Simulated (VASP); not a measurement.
Wanted: the native input for a VASP 6.6.1 run.

| Item | Value |
| --- | --- |
| Task | single point |
| Functional | LDA |
| Potentials or basis | VASP PAW LDA potentials, release 64 (Al, O) |
| Cutoff | 520 eV |
| k mesh | 3 × 3 × 3 |
| Occupations | fermi-dirac, width 0.3 eV |
| Spin | no spin polarisation |
| Dipole correction | no |
| Further INCAR settings | LREAL = Auto; ALGO = Normal; EDIFF = 1e-07; NBANDS = 64 |

The structure of Al2O3 lies in POSCAR:

```
Al2O3
1.0
   -2.3621000000     -1.3637590000      8.5873330000
    2.3621000000     -1.3637590000      8.5873330000
    0.0000000000      2.7275180000      8.5873330000
Al O
8 12
Direct
    0.1955842841      0.2124760329      0.1740761857
    0.1047357988      0.1238289786     -0.0046535817
    0.3440414528      0.4069515752      0.2699060101
    0.4248616590      0.5198195354      0.3971440265
    0.7038970516      0.7480526759      0.6141515871
    0.6272915013      0.5993079274      0.5331902522
    0.8291609939      0.8726392547      0.8044842986
    0.9997775313      0.9945279652      0.8495460230
    0.3473739735      1.0117827623      0.5938594102
    0.6363965232      0.4166344471      0.8499230667
    0.9672665128      0.6969138605      0.2426165333
    0.2587148522      0.6407477890      0.7608200100
    0.9166816956      0.2056195052      0.5372827469
    0.6169981155      0.9601249941      0.0980069920
    0.7949872089      0.5099865739      0.1251209858
    0.1312916078      0.8815985381      0.4161798575
    0.4081232796      0.1585995507      0.8252460150
    0.7325292630      0.1096513154      0.3343080939
    0.4311110940      0.7056125969      0.0089521551
    0.1036643525      0.4468759015      0.6003642235
```

One way to write it, as run:

INCAR

```
SYSTEM = Al2O3
PREC = Accurate
ENCUT = 520
EDIFF = 1E-7
ISMEAR = -1
SIGMA = 0.3
LREAL = Auto
LASPH = .True.
NELM = 100
ALGO = Normal
ISIF = 2
LWAVE = .False.
LCHARG = .True.
GGA = CA
LELF = .True.
LVHAR = .True.
NBANDS = 64
```

KPOINTS

```
Automatic mesh
0
Gamma
  3 3 3
  0 0 0
```

Potentials or basis: VASP PAW LDA potentials, release 64 (Al, O).

Run with:

```bash
$ cat potpaw_LDA.64/Al/POTCAR potpaw_LDA.64/O/POTCAR > POTCAR
$ mpirun -np 1 vasp_std > vasp.out
```

Results of the run:

The pressure is 15.4 GPa, the largest force is 4.823 eV/Å and the band gap on the k mesh is 4.72 eV.

Caveat: the k points lie up to 0.52 Å⁻¹ apart; an odd mesh through Γ misses points on the zone boundary, where band edges can lie; forces of over 1 eV/Å act on the atoms, so gaps and moduli don't describe the material at rest.

It took 38 min on 1 thread of AMD EPYC 7R43 64-Core Processor (Zen 3), on a shared host, peak memory 0.5 GiB.
